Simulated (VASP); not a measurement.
# SmO2: single point with PBE

SmO2:

```
CELL_PARAMETERS angstrom
3.68369 0.00000 0.00000
-1.84184 3.19017 0.00000
0.00000 0.00000 4.24640
ATOMIC_POSITIONS crystal
Sm 0.00000 0.00000 0.00000
O 0.66667 0.33333 0.22858
O 0.33333 0.66667 0.77142
```

The cell was generated, and may not be a known phase.

| Quantity | Value |
| --- | --- |
| Program | VASP 6.6.1 |
| Task | single point |
| Functional | PBE |
| Potentials or basis | VASP PAW PBE potentials, release 64 (Sm_3, O), 4f in core |
| Cutoff | 600 eV |
| k mesh | 12 × 12 × 12 |
| Occupations | gaussian, width 0.1 eV |
| Spin | no spin polarisation |

The pressure is 0.9 GPa, the largest force is 0.084 eV/Å and the band gap on the k mesh is zero (an odd number of electrons rules out a gap without spin polarisation).

Forces in eV/Å, atoms in the order of the input:
```
Sm   0.000  0.000  0.000
O    0.000  0.000  0.084
O    0.000  0.000 -0.084
```

Stress tensor (GPa, compression positive):
```
1.26 0.00 0.00
0.00 1.26 0.00
0.00 0.00 0.27
```

Levels at points of the mesh, in eV from the Fermi level:
| k point | band 10 | band 11 | band 12 | band 13 | band 14 | band 15 |
| --- | --- | --- | --- | --- | --- | --- |
| (0.00, 0.00, 0.00) | 0.04 | 0.04 | 0.22 | 5.00 | 6.61 | 6.61 |
| (0.50, 0.00, 0.00) | -0.72 | -0.60 | -0.33 | 4.86 | 6.02 | 8.02 |
| (0.00, 0.00, 0.50) | -1.20 | -0.21 | -0.21 | 6.11 | 6.11 | 7.92 |
| (0.50, 0.00, 0.50) | -0.30 | -0.23 | 0.21 | 6.34 | 7.42 | 7.76 |

It took 92 s on 1 thread of AMD EPYC 9R45 (Zen 5) (shared host), peak memory 0.29 GiB.

Caveat: spin-orbit coupling is left out, which moves the levels of the heavy elements; the 4f electrons are frozen in the core, so they carry no moment and show no levels; an odd number of electrons without spin polarisation forces a metal; a magnetic or distorted state may lie lower; the run has no spin polarisation. Spin polarisation is off, so any magnetic state and its effect on volume and gap are missing.
